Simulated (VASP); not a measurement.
# AlNi (Pm) in VASP: notebook, part 2 of 2

VASP 6.6.1.

## 3. Single point, PBEsol (atom 1 (Al) moved by (-0.100, -0.200) A along [1 1 0] and z)

The input, INCAR:

```
SYSTEM = AlNi
  PREC = Accurate
  ENCUT = 520
  EDIFF = 1E-6
  ISMEAR = 0
  SIGMA = 0.15
  LREAL = .FALSE.
  LASPH = .TRUE.
  NELM = 80
  ALGO = Fast
  ISIF = 2
  LWAVE = .FALSE.
  LCHARG = .FALSE.
  GGA = PS
  NBANDS = 14
```

The input, KPOINTS:

```
regular mesh
0
G
  20 20 20
  0 0 0
```

The input, POSCAR:

```
AlNi
1.0
    2.0213280871     -2.0213497883      0.0000000000
    2.0213280871      2.0213497883      0.0000000000
    0.0000000000      0.0000000000      2.8694088109
Al Ni
1 1
Direct
   -0.0000001878     -0.0349820986     -0.0697007688
    0.5000000000      0.5000000000      0.5000000000
```

Potentials or basis: VASP PAW PBE potentials, release 64 (Al, Ni).

Launch:

```bash
> cat potpaw_PBE.64/Al/POTCAR potpaw_PBE.64/Ni/POTCAR > POTCAR
> mpirun -np 1 vasp_std > vasp.out
```

OUTCAR:

```text
SYSTEM = AlNi
   PREC = Accurate
   ENCUT = 520
   EDIFF = 1E-6
   ISMEAR = 0
   LREAL = .FALSE.
   LASPH = .TRUE.
   NELM = 80
   ISIF = 2
   GGA = PS

 ion  position               nearest neighbor table
   1  1.000  0.965  0.930-   2 2.31   2 2.31   2 2.43   2 2.43   2 2.55   2 2.55   2 2.66   2 2.66

   2  0.500  0.500  0.500-   1 2.31   1 2.31   1 2.43   1 2.43   1 2.55   1 2.55   1 2.66   1 2.66

  LATTYP: Found a base centered orthorhombic cell.
 ALAT       =     4.0426561742
 B/A-ratio  =     1.0000107361
 C/A-ratio  =     0.7097830454

  Lattice vectors:

 A1 = (   2.0213280871,  -2.0213497883,   0.0000000000)
 A2 = (   2.0213280871,   2.0213497883,   0.0000000000)
 A3 = (   0.0000000000,   0.0000000000,   2.8694088109)

Analysis of symmetry for initial positions (statically):
=====================================================================
 Subroutine PRICEL returns:
 Original cell was already a primitive cell.

 Routine SETGRP: Setting up the symmetry group for a
 base centered orthorhombic supercell.

 Subroutine GETGRP returns: Found  1 space group operations
 (whereof  1 operations were pure point group operations)
 out of a pool of  8 trial point group operations.

The static configuration has the point symmetry C_1 .

Analysis of symmetry for dynamics (positions and initial velocities):
=====================================================================
 Subroutine PRICEL returns:
 Original cell was already a primitive cell.

 Routine SETGRP: Setting up the symmetry group for a
 base centered orthorhombic supercell.

 Subroutine GETGRP returns: Found  1 space group operations
 (whereof  1 operations were pure point group operations)
 out of a pool of  8 trial point group operations.

The dynamic configuration has the point symmetry C_1 .

 Subroutine INISYM returns: Found  1 space group operations
 (whereof  1 operations are pure point group operations),
 and found     1 'primitive' translations

----------------------------------------------------------------------------------------

[... 124 lines left out ...]
 RMM-DIIS sequential band-by-band and
 Gauss-broadening in eV      SIGMA  =   0.15
  energy-cutoff  :      520.00
  volume of cell :       23.45
 maximum number of plane-waves:       655
 NGX is ok and might be reduce to    24

 number of electron      13.0000011 magnetization

 Free energy of the ion-electron system (eV)
  ---------------------------------------------------
  ext. energy  EPLUGINS =         0.00000000
  ---------------------------------------------------
  free energy    TOTEN  =       -11.42990761 eV

  energy without entropy =      -11.42033261  energy(sigma->0) =      -11.42512011

 E-fermi :  10.1384     XC(G=0): -12.2487

 val. band max:       10.1368580786   @ k =   0.3500   0.0000   0.2500
 cond. band min:      10.1384374946   @ k =   0.0000  -0.3500  -0.2500
 fundamental gap:      0.0015794160
 Fermi energy:        10.1383610109

 k-point     1 :       0.0000    0.0000    0.0000
  band No.  band energies     occupation
      1      -1.1123      2.00000
      2       6.7470      2.00000
      3       6.7836      2.00000
      4       8.4858      2.00000
      5       8.5380      2.00000
      6       8.5489      2.00000
      7      15.6609      0.00000
      8      15.7966      0.00000
      9      15.8207      0.00000
     10      18.4274      0.00000
     11      18.4455      0.00000
     12      23.9044      0.00000
     13      30.8605      0.00000
     14      30.8810      0.00000
[... 377 lines left out ...]
      1      -0.8785      2.00000
      2       6.7490      2.00000
      3       6.8231      2.00000
      4       8.3939      2.00000
      5       8.4605      2.00000
      6       8.5248      2.00000
      7      14.1734      0.00000
      8      15.4302      0.00000
      9      16.1363      0.00000
     10      18.7459      0.00000
     11      20.0350      0.00000
     12      24.6940      0.00000
     13      28.9171      0.00000
     14      29.4288      0.00000

 [... further k-points ...]

------------------------ aborting loop because EDIFF is reached ----------------------------------------

  FORCE on cell =-STRESS in cart. coord.  units (eV):
  Direction    XX          YY          ZZ          XY          YZ          ZX
  --------------------------------------------------------------------------------------
  -------------------------------------------------------------------------------------
  Total        0.6735378      0.6731092      0.3307320     -0.0512549      0.3135013      0.3135198
  in kB       46.0226758     45.9933882     22.5988384     -3.5022349     21.4214705     21.4227301
  external PRESSURE =      38.2049675 kB  Pullay stress =       0.0000000 kB

 VOLUME and BASIS-vectors are now :
 -----------------------------------------------------------------------------
  energy-cutoff  :      520.00
  volume of cell :       23.45
      direct lattice vectors                 reciprocal lattice vectors
     2.021328087 -2.021349788  0.000000000     0.247362120 -0.247359464  0.000000000
     2.021328087  2.021349788  0.000000000     0.247362120  0.247359464  0.000000000
     0.000000000  0.000000000  2.869408811     0.000000000  0.000000000  0.348503844

 POSITION                                       TOTAL-FORCE (eV/Angst)
 -----------------------------------------------------------------------------------
      3.97195     -0.07071      2.66941         0.501045      0.500996      1.293229
      2.02133      0.00000      1.43470        -0.501045     -0.500996     -1.293229
 -----------------------------------------------------------------------------------
    total drift:                                0.000298      0.000296      0.000677

  FREE ENERGIE OF THE ION-ELECTRON SYSTEM (eV)
  ---------------------------------------------------
  free  energy   TOTEN  =       -11.4299076119 eV

  energy  without entropy=      -11.4203326081  energy(sigma->0) =      -11.42512011
```

OSZICAR:

```text
N       E                     dE             d eps       ncg     rms          rms(c)
DAV:   1     0.397614631097E+02    0.39761E+02   -0.53651E+03113958   0.969E+02
DAV:   2    -0.112819510927E+02   -0.51043E+02   -0.46085E+02120014   0.180E+02
DAV:   3    -0.130273075079E+02   -0.17454E+01   -0.17288E+01142486   0.369E+01
DAV:   4    -0.130502170693E+02   -0.22910E-01   -0.22903E-01132532   0.388E+00
DAV:   5    -0.130508826700E+02   -0.66560E-03   -0.66559E-03145628   0.720E-01    0.127E+01
RMM:   6    -0.149198484983E+02   -0.18690E+01   -0.15175E+01137091   0.486E+01    0.167E+01
RMM:   7    -0.114493111236E+02    0.34705E+01   -0.42001E+00126383   0.251E+01    0.132E+00
RMM:   8    -0.114408653701E+02    0.84458E-02   -0.87597E-02122343   0.287E+00    0.760E-01
RMM:   9    -0.114329716140E+02    0.78938E-02   -0.27409E-02131039   0.103E+00    0.511E-01
RMM:  10    -0.114300897243E+02    0.28819E-02   -0.85009E-03139098   0.115E+00    0.189E-01
RMM:  11    -0.114300072783E+02    0.82446E-04   -0.11485E-03152995   0.406E-01    0.114E-01
RMM:  12    -0.114299032597E+02    0.10402E-03   -0.40185E-04150787   0.216E-01    0.476E-02
RMM:  13    -0.114299057609E+02   -0.25012E-05   -0.11503E-04168106   0.882E-02    0.127E-02
RMM:  14    -0.114299070997E+02   -0.13389E-05   -0.17369E-05157453   0.282E-02    0.118E-02
RMM:  15    -0.114299076119E+02   -0.51212E-06   -0.14652E-06 95668   0.938E-03
   1 F= -.11429908E+02 E0= -.11425120E+02  d E =-.957500E-02
```

stdout:

```text
POSCAR found type information on POSCAR AlNi
 POSCAR found :  2 types and       2 ions
 scaLAPACK will be used
 -----------------------------------------------------------------------------
|                                                                             |
|                                                                             |
|     You enforced a specific xc type in the INCAR file but a different       |
|     I HOPE YOU KNOW WHAT YOU ARE DOING!                                     |
|                                                                             |
 -----------------------------------------------------------------------------

 LDA part: xc-table for (Slater+PW92), standard interpolation
 POSCAR, INCAR and KPOINTS ok, starting setup
 FFT: planning ... GRIDC
 FFT: planning ... GRID_SOFT
 FFT: planning ... GRID
 WAVECAR not read
 entering main loop
WARNING in EDDRMM: call to ZHEGV failed, returncode =   6  3     14
WARNING in EDDRMM: call to ZHEGV failed, returncode =   6  3     14
WARNING in EDDRMM: call to ZHEGV failed, returncode =   8  4     14
WARNING in EDDRMM: call to ZHEGV failed, returncode =   6  3     13
WARNING in EDDRMM: call to ZHEGV failed, returncode =   8  4     13
WARNING in EDDRMM: call to ZHEGV failed, returncode =   8  4     14
WARNING in EDDRMM: call to ZHEGV failed, returncode =   8  4     14
WARNING in EDDRMM: call to ZHEGV failed, returncode =   8  4     13
WARNING in EDDRMM: call to ZHEGV failed, returncode =   6  3     13
WARNING in EDDRMM: call to ZHEGV failed, returncode =   8  4     14
WARNING in EDDRMM: call to ZHEGV failed, returncode =   8  4     13
WARNING in EDDRMM: call to ZHEGV failed, returncode =   8  4     13
```

Wall time 7.5 min (1 thread of Intel Xeon 6975P-C (Granite Rapids), shared host); peak memory 1.4 GiB.

Results:

```
Free energy            : -11.4299 eV
Pressure               : 3.8 GPa
Largest force          : 1.475 eV/Å
Band gap on the k mesh : zero (an odd number of electrons rules out a gap without spin polarisation)
```

Forces in eV/Å, atoms in the order of the input:
```
Al   0.501  0.501  1.293
Ni  -0.501 -0.501 -1.293
```

Stress tensor (GPa, compression positive):
```
 4.60 -0.35  2.14
-0.35  4.60  2.14
 2.14  2.14  2.26
```

Caveat: the cell differs from its parent crystal (atom 1 (Al) moved by (-0.100, -0.200) A along [1 1 0] and z); the cell stands under pressure; the PAW data sets were made with another functional, which shifts forces and pressure a little. Spin polarisation is off, so any magnetic state and its effect on volume and gap are missing.
